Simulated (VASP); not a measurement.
# Te2Mo (P6_3/mmc) in VASP: single point with revPBE+D3(BJ)

Aim: the single point of Te2Mo with revPBE+D3(BJ).

Program: VASP 6.6.1. These are calculated values, not measurements. Logs are shortened: lines on timing, memory, paths and dates and some standing lists are left out, and cuts for length are marked.

## Step 1: The cell of the first run

It takes space group P6_3/mmc (No. 194, hexagonal). Conventional cell: a = 3.496 Å, b = 3.496 Å, c = 13.701 Å, α = 90.00°, β = 90.00°, γ = 120.00°. Te (site symmetry 3m) has 3 Mo at 2.72 Å and 10 Te at 3.50 to 3.80 Å within 3.8 Å. Mo (site symmetry -6m2) has 6 Te at 2.72 Å and 6 Mo at 3.50 Å within 3.6 Å.

## Step 2: Single point, revPBE+D3(BJ), non-collinear spin, zero start, spin-orbit coupling

INCAR reads:

```
SYSTEM = Te2Mo
  ALGO = Normal
  EDIFF = 1E-6
  ENCUT = 500
  GGA = RE
  GGA_COMPAT = .False.
  ISIF = 2
  ISMEAR = 0
  ISYM = -1
  IVDW = 12
  KPAR = 1
  LASPH = .True.
  LCHARG = .True.
  LMAXMIX = 4
  LORBIT = 11
  LORBMOM = .True.
  LREAL = .False.
  LSORBIT = .True.
  LVHAR = .True.
  LWAVE = .False.
  MAGMOM = 0 0 0 0 0 0 0 0 0 0 0 0 0 0 0 0 0 0
  NBANDS = 68
  NELM = 200
  PREC = Accurate
  SIGMA = 0.02
```

KPOINTS reads:

```
explicit points
288
Reciprocal
  0.04166667   0.04166667   0.25000000 1
  0.04166667   0.04166667   0.75000000 1
  0.04166667   0.12500000   0.25000000 1
  0.04166667   0.12500000   0.75000000 1
  0.04166667   0.20833333   0.25000000 1
  0.04166667   0.20833333   0.75000000 1
[... 280 lines left out ...]
  0.95833333   0.95833333   0.25000000 1
  0.95833333   0.95833333   0.75000000 1
```

POSCAR reads:

```
Te2Mo
1.0
    3.4964011366      0.0000000000      0.0000000000
   -1.7482005683      3.0279722061      0.0000000000
    0.0000000000      0.0000000000     13.7008448454
Te Mo
4 2
Direct
    0.3333333333      0.6666666667      0.6173401534
    0.6666666667      0.3333333333      0.1173401534
    0.3333333333      0.6666666667      0.8826598466
    0.6666666667      0.3333333333      0.3826598466
    0.3333333333      0.6666666667      0.2500000000
    0.6666666667      0.3333333333      0.7500000000
```

Potentials or basis: VASP PAW PBE potentials, release 64 (Te, Mo_sv).

The run is started by

```sh
$ cat potpaw_PBE.64/Te/POTCAR potpaw_PBE.64/Mo_sv/POTCAR > POTCAR
$ mpirun -np 8 vasp_ncl > vasp.out
```

OUTCAR:

```text
SYSTEM = Te2Mo
   EDIFF = 1E-6
   ENCUT = 500
   GGA = RE
   ISIF = 2
   ISMEAR = 0
   ISYM = -1
   IVDW = 12
   LASPH = .True.
   LORBIT = 11
   LREAL = .False.
   LSORBIT = .True.
   NELM = 200
   PREC = Accurate
 IVDW          = 12

 ion  position               nearest neighbor table
   1  0.333  0.667  0.617-   6 2.72   6 2.72   6 2.72   3 3.64
   2  0.667  0.333  0.117-   5 2.72   5 2.72   5 2.72   4 3.64
   3  0.333  0.667  0.883-   6 2.72   6 2.72   6 2.72   1 3.64
   4  0.667  0.333  0.383-   5 2.72   5 2.72   5 2.72   2 3.64
   5  0.333  0.667  0.250-   2 2.72   4 2.72   2 2.72   4 2.72   2 2.72   4 2.72
   6  0.667  0.333  0.750-   1 2.72   3 2.72   1 2.72   3 2.72   1 2.72   3 2.72

IMPORTANT INFORMATION: All symmetrisations will be switched off!
NOSYMM: (Re-)initialisation of all symmetry stuff for point group C_1.

----------------------------------------------------------------------------------------

                                     Primitive cell

  volume of cell :     145.0509

  direct lattice vectors                    reciprocal lattice vectors
     3.496401137  0.000000000  0.000000000     0.286008373  0.165127011  0.000000000
    -1.748200568  3.027972206  0.000000000     0.000000000  0.330254022  0.000000000
     0.000000000  0.000000000 13.700844845     0.000000000  0.000000000  0.072988200

  length of vectors
     3.496401137  3.496401137 13.700844845     0.330254022  0.330254022  0.072988200

  position of ions in fractional coordinates (direct lattice)
     0.333333333  0.666666667  0.617340153
     0.666666667  0.333333333  0.117340153
     0.333333333  0.666666667  0.882659847
     0.666666667  0.333333333  0.382659847
     0.333333333  0.666666667  0.250000000
     0.666666667  0.333333333  0.750000000

  ion indices of the primitive-cell ions
   primitive index   ion index
                 1           1
                 2           2
                 3           3
                 4           4
                 5           5
                 6           6

----------------------------------------------------------------------------------------

 KPOINTS: explicit points

Read explicit list of k-points.

 Found    288 k-points:

 Following reciprocal coordinates:
            Coordinates               Weight
  0.041667  0.041667  0.250000      0.003472
  0.041667  0.041667  0.750000      0.003472
  0.041667  0.125000  0.250000      0.003472
  0.041667  0.125000  0.750000      0.003472
  0.041667  0.208333  0.250000      0.003472
  0.041667  0.208333  0.750000      0.003472
[... 16 lines left out ...]
  0.041667  0.958333  0.250000      0.003472
  0.041667  0.958333  0.750000      0.003472
 [... further k-points ...]
   k-points           NKPTS =    288   k-points in BZ     NKDIM =    288   number of bands    NBANDS=     72
   number of dos      NEDOS =    301   number of ions     NIONS =      6
   total plane-waves  NPLWV =  78400
   dimension x,y,z NGX =    28 NGY =   28 NGZ =  100
   dimension x,y,z NGXF=    56 NGYF=   56 NGZF=  200
   ions per type =               4   2
   NGX,Y,Z   is equivalent  to a cutoff of  13.31, 13.31, 12.13 a.u.
   NGXF,Y,Z  is equivalent  to a cutoff of  26.63, 26.63, 24.27 a.u.
 SYSTEM =  Te2Mo
   PREC   = accura    normal or accurate (medium, high low for compatibility)
   ISTART =      0    job   : 0-new  1-cont  2-samecut
   ICHARG =      2    charge: 1-file 2-atom 10-const
   ISPIN  =      1    spin polarized calculation?
   LNONCOLLINEAR =      T non collinear calculations
   LSORBIT =      T    spin-orbit coupling
   LASPH  =      T    aspherical Exc in radial PAW
   ENCUT  =  500.0 eV  36.75 Ry    6.06 a.u.   6.37  6.37 24.98*2*pi/ulx,y,z
   NELM   =    200;   NELMIN=  2; NELMDL= -5     # of ELM steps
   EDIFF  = 0.1E-05   stopping-criterion for ELM
   LREAL  =      F    real-space projection
   EDIFFG = 0.1E-04   stopping-criterion for IOM
   NSW    =      0    number of steps for IOM
   IBRION =     -1    ionic relax: 0-MD 1-quasi-New 2-CG
   NFREE  =      0    steps in history (QN), initial steepest desc. (CG)
   ISIF   =      2    stress and relaxation
   ISYM   =     -1    0-nonsym 1-usesym 2-fastsym
   POTIM  = 0.5000    time-step for ionic-motion
   TEBEG  =    0.0;   TEEND  =   0.0 temperature during run
   PSTRESS=    0.0 pullay stress
   NELECT =      52.0000    total number of electrons
   NUPDOWN=      -1.0000    fix difference up-down
   EMIN   =  10.00;   EMAX   =-10.00  energy-range for DOS
   EFERMI =   0.00;   METHOD = LEGACY
   ISMEAR =     0;   SIGMA  =   0.02  broadening in eV -4-tet -1-fermi 0-gaus
   EFERMI_NEDOS =   21; number of points for ismear=-14 and -15
   IALGO  =     38    algorithm
   IMIX   =      4    mixing-type and parameters
     AMIX     =   0.40;   BMIX     =  1.00
     AMIX_MAG =   1.60;   BMIX_MAG =  1.00
  volume/ion in A,a.u.               =      24.18       163.14
  Fermi-wavevector in a.u.,A,eV,Ry     =   1.162972  2.197698 18.401920  1.352503
  Thomas-Fermi vector in A             =   2.299527
   LORBIT       =     11    0 simple, 1 ext, 2 COOP (PROOUT), +10 PAW based schemes
   GGA     = RE    functional components
   LHFCALC =     F    Hartree Fock is set to
   AEXX    =    0.0000 exact exchange contribution
   IVDW    =    12    specifies the selected vdW correction
   LEPSILON=     F    determine dielectric tensor
   LRPA    =     F    only Hartree local field effects (RPA)
 Gauss-broadening in eV      SIGMA  =   0.02
  energy-cutoff  :      500.00
  volume of cell :      145.05
 maximum number of plane-waves:      7418
 NGX is ok and might be reduce to    28

 number of electron      52.0000000 magnetization       0.0000000      0.0000000      0.0000000

 number of electron      51.9999997 magnetization       0.0000001     -0.0000000     -0.0000001

 Free energy of the ion-electron system (eV)
  ---------------------------------------------------
  ext. energy  EPLUGINS =         0.00000000
  ---------------------------------------------------
  free energy    TOTEN  =       -34.22487214 eV

  energy without entropy =      -34.22487214  energy(sigma->0) =      -34.22487214

 E-fermi :   8.8419     XC(G=0): -10.5836

 val. band max:        8.6846714729   @ k =   0.0417   0.9583   0.7500
 cond. band min:       9.4340112850   @ k =   0.2083   0.2083   0.2500
 fundamental gap:      0.7493398121
 Fermi energy:         8.8418574791

 k-point     1 :       0.0417    0.0417    0.2500
  band No.  band energies     occupation
      1     -52.1536      1.00000
      2     -52.1536      1.00000
      3     -52.1536      1.00000
      4     -52.1536      1.00000
      5     -27.8736      1.00000
      6     -27.8736      1.00000
[... 1597 lines left out ...]
     63      11.9222      0.00000
     64      11.9222      0.00000

 [... further k-points ...]

 [bands above 64 left out]

------------------------ aborting loop because EDIFF is reached ----------------------------------------

 Edisp (eV)   -6.25965

 E8    (eV) :    -4.4885

  FORCE on cell =-STRESS in cart. coord.  units (eV):
  Direction    XX          YY          ZZ          XY          YZ          ZX
  --------------------------------------------------------------------------------------
  -------------------------------------------------------------------------------------
  Total      -1.66862    -1.66894    -1.55984    -0.00027     0.00000    -0.00000
  in kB     -18.43093   -18.43443   -17.22936    -0.00299     0.00001    -0.00001
  external pressure =      -18.03 kB  Pullay stress =        0.00 kB

 VOLUME and BASIS-vectors are now :
 -----------------------------------------------------------------------------
  energy-cutoff  :      500.00
  volume of cell :      145.05
      direct lattice vectors                 reciprocal lattice vectors
     3.496401137  0.000000000  0.000000000     0.286008373  0.165127011  0.000000000
    -1.748200568  3.027972206  0.000000000     0.000000000  0.330254022  0.000000000
     0.000000000  0.000000000 13.700844845     0.000000000  0.000000000  0.072988200

 POSITION                                       TOTAL-FORCE (eV/Angst)
 -----------------------------------------------------------------------------------
     -0.00000      2.01865      8.45808         0.000008     -0.000005     -0.073575
      1.74820      1.00932      1.60766        -0.000008      0.000005     -0.073582
     -0.00000      2.01865     12.09319         0.000008     -0.000005      0.073575
      1.74820      1.00932      5.24276        -0.000008      0.000005      0.073582
     -0.00000      2.01865      3.42521         0.000017     -0.000010     -0.000000
      1.74820      1.00932     10.27563        -0.000017      0.000010     -0.000000
 -----------------------------------------------------------------------------------
    total drift:                                0.000000     -0.000000     -0.000000

  FREE ENERGIE OF THE ION-ELECTRON SYSTEM (eV)
  ---------------------------------------------------
  free  energy   TOTEN  =       -40.4845239419 eV

  energy  without entropy=      -40.4845239419  energy(sigma->0) =      -40.48452394

 orbital moment (x)

 # of ion     p       d       tot
 ----------------------------------------
  1        -0.000  -0.000  -0.000
  2         0.000   0.000   0.000
  3        -0.000   0.000  -0.000
  4        -0.000   0.000  -0.000
  5         0.000  -0.000  -0.000
  6        -0.000   0.000   0.000
 ----------------------------------------
           -0.000   0.000  -0.000

 orbital moment (y)

 # of ion     p       d       tot
 ----------------------------------------
  1        -0.000   0.000  -0.000
  2         0.000   0.000   0.000
  3        -0.000  -0.000  -0.000
  4         0.000  -0.000   0.000
  5         0.000  -0.000  -0.000
  6        -0.000  -0.000  -0.000
 ----------------------------------------
           -0.000  -0.000  -0.000

 orbital moment (z)

 # of ion     p       d       tot
 ----------------------------------------
  1         0.000   0.000   0.000
  2         0.000  -0.000   0.000
  3         0.000   0.000   0.000
  4         0.000   0.000   0.000
  5         0.000   0.000   0.000
  6        -0.000   0.000   0.000
 ----------------------------------------
            0.000   0.000   0.000

 Spin-Orbit-Coupling matrix elements

 Ion:    1  E_soc:     -0.2000303
 l=   1
     0.0000000    -0.0332873    -0.0330171
    -0.0332873     0.0000000    -0.0332874
    -0.0330171    -0.0332874     0.0000000
 l=   2
     0.0000000    -0.0000282     0.0000000    -0.0000282    -0.0001603
    -0.0000282     0.0000000    -0.0000869     0.0000238    -0.0000282
     0.0000000    -0.0000869     0.0000000    -0.0000869     0.0000000
    -0.0000282     0.0000238    -0.0000869     0.0000000    -0.0000282
    -0.0001603    -0.0000282     0.0000000    -0.0000282     0.0000000
 l=   3
     0.0000000     0.0000000     0.0000000     0.0000000     0.0000000     0.0000000     0.0000000
     0.0000000     0.0000000     0.0000000     0.0000000     0.0000000     0.0000000     0.0000000
     0.0000000     0.0000000     0.0000000     0.0000000     0.0000000     0.0000000     0.0000000
     0.0000000     0.0000000     0.0000000     0.0000000     0.0000000     0.0000000     0.0000000
[... 89 lines left out ...]
 l=   2
     0.0000000    -0.0005952     0.0000000    -0.0005952    -0.0040215
    -0.0005952     0.0000000    -0.0022039    -0.0005640    -0.0005952
     0.0000000    -0.0022039     0.0000000    -0.0022038     0.0000000
    -0.0005952    -0.0005640    -0.0022038     0.0000000    -0.0005952
    -0.0040215    -0.0005952     0.0000000    -0.0005952     0.0000000
 l=   3
     0.0000000     0.0000000     0.0000000     0.0000000     0.0000000     0.0000000     0.0000000
     0.0000000     0.0000000     0.0000000     0.0000000     0.0000000     0.0000000     0.0000000
     0.0000000     0.0000000     0.0000000     0.0000000     0.0000000     0.0000000     0.0000000
     0.0000000     0.0000000     0.0000000     0.0000000     0.0000000     0.0000000     0.0000000
     0.0000000     0.0000000     0.0000000     0.0000000     0.0000000     0.0000000     0.0000000
     0.0000000     0.0000000     0.0000000     0.0000000     0.0000000     0.0000000     0.0000000
     0.0000000     0.0000000     0.0000000     0.0000000     0.0000000     0.0000000     0.0000000

 total charge

# of ion       s       p       d       tot
------------------------------------------
    1        1.386   1.980   0.067   3.432
    2        1.386   1.980   0.067   3.432
    3        1.386   1.980   0.067   3.432
    4        1.386   1.980   0.067   3.432
    5        2.253   6.150   3.994  12.397
    6        2.253   6.150   3.994  12.397
--------------------------------------------------
tot         10.049  20.220   8.256  38.525

 magnetization (x)

# of ion       s       p       d       tot
------------------------------------------
    1       -0.000  -0.000   0.000  -0.000
    2       -0.000   0.000  -0.000  -0.000
    3       -0.000  -0.000   0.000  -0.000
    4        0.000  -0.000   0.000  -0.000
    5       -0.000  -0.000   0.000   0.000
    6        0.000   0.000   0.000   0.000
--------------------------------------------------
tot         -0.000  -0.000   0.000   0.000

 magnetization (y)

# of ion       s       p       d       tot
------------------------------------------
    1       -0.000  -0.000  -0.000  -0.000
    2       -0.000   0.000  -0.000   0.000
    3       -0.000  -0.000  -0.000  -0.000
    4       -0.000  -0.000  -0.000  -0.000
    5        0.000   0.000   0.000   0.000
    6        0.000   0.000   0.000   0.000
--------------------------------------------------
tot         -0.000  -0.000   0.000   0.000

 magnetization (z)

# of ion       s       p       d       tot
------------------------------------------
    1        0.000   0.000   0.000   0.000
    2       -0.000  -0.000  -0.000  -0.000
    3        0.000   0.000   0.000   0.000
    4        0.000   0.000  -0.000   0.000
    5       -0.000  -0.000   0.000  -0.000
    6       -0.000   0.000  -0.000  -0.000
--------------------------------------------------
tot          0.000   0.000  -0.000  -0.000
```

Wall time 11 min (8 MPI ranks of Intel Xeon 6975P-C (Granite Rapids), shared host); peak memory 0.8 GiB.

What came out:

| Quantity | Value |
| --- | --- |
| Free energy | -40.4845 eV |
| Pressure | -1.8 GPa |
| Largest force | 0.074 eV/Å |
| Net moment | 0.00 μB per cell |
| Valence electrons inside the program's atomic spheres | Te 3.43; Mo 12.40 |
| Dispersion energy per atom | -1.043 eV |

Forces in eV/Å, atoms in the order of the input:
```
Te   0.000  0.000 -0.074
Te   0.000  0.000 -0.074
Te   0.000  0.000  0.074
Te   0.000  0.000  0.074
Mo   0.000  0.000  0.000
Mo   0.000  0.000  0.000
```

Moments on the atoms (μB; x, y, z):
```
Te  0.00 0.00 0.00
Te  0.00 0.00 0.00
Te  0.00 0.00 0.00
Te  0.00 0.00 0.00
Mo  0.00 0.00 0.00
Mo  0.00 0.00 0.00
```

Caveat: the dispersion term is far too large for a dense solid, which distorts pressure and volume; the PAW data sets were made with another functional, which shifts forces and pressure a little.
